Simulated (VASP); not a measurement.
A run of VASP 6.6.1 is set up as follows.

File INCAR:

```
SYSTEM = ZnSe
  PREC = Accurate
  ENCUT = 520
  EDIFF = 1E-7
  ISMEAR = -1
  SIGMA = 0.112
  LREAL = Auto
  LASPH = .TRUE.
  NELM = 60
  ALGO = Normal
  ISIF = 2
  LWAVE = .FALSE.
  LCHARG = .FALSE.
  GGA = PS
  NBANDS = 86
```

KPOINTS

```
Automatic mesh
0
G
  2 2 2
  0 0 0
```

Contents of POSCAR:

```
ZnSe
1.0
    0.0000000000      5.6648493576      5.6648493576
    5.6648493576      0.0000000000      5.6648493576
    5.6648493576      5.6648493576      0.0000000000
Zn Se
8 8
Direct
    0.0013469908      0.0059926571     -0.0090545214
   -0.0077632250     -0.0073300272      0.5038694447
    0.0073828971      0.4850478497      0.0006692146
    0.0042522755      0.5026909491      0.5031177919
    0.5133830251     -0.0090901799     -0.0062574480
    0.5089701981     -0.0026276956      0.4981602020
    0.5015249869      0.4888376239      0.0178318069
    0.4857792902      0.5104133080      0.4982542909
    0.1312910464      0.1271214739      0.1249713726
    0.1153035074      0.1240331306      0.6319504322
    0.1295337181      0.6253626136      0.1178001316
    0.1147201733      0.6317453959      0.6318707302
    0.6229734945      0.1237951719      0.1177665915
    0.6210867718      0.1285942404      0.6132163065
    0.6321025104      0.6296593739      0.1357339713
    0.6206725507      0.6312684194      0.6212337307
```

Potentials or basis: VASP PAW PBE potentials, release 64 (Zn, Se).

Command:

```bash
$ cat potpaw_PBE.64/Zn/POTCAR potpaw_PBE.64/Se/POTCAR > POTCAR
$ mpirun -np 1 vasp_std > vasp.out
```

**Question.** Estimate the band gap on the k mesh.

**Answer.** 1.09 eV.

**Question.** What does it give for the largest force?

**Answer.** 1.040 eV/Å.

**Question.** Estimate the pressure.

**Answer.** -0.1 GPa.

Stress tensor (GPa, compression positive):
```
-0.03 -0.25  0.54
-0.25 -0.11 -0.61
 0.54 -0.61 -0.04
```

Caveat: the k points lie up to 0.48 Å⁻¹ apart; the PAW data sets were made with another functional, which shifts forces and pressure a little.

Timing: the PBEsol single point behind this (16 atoms in its input) took 10 min on one MPI rank of Intel Xeon 6975P-C. The host was shared with other jobs, which can slow a run.
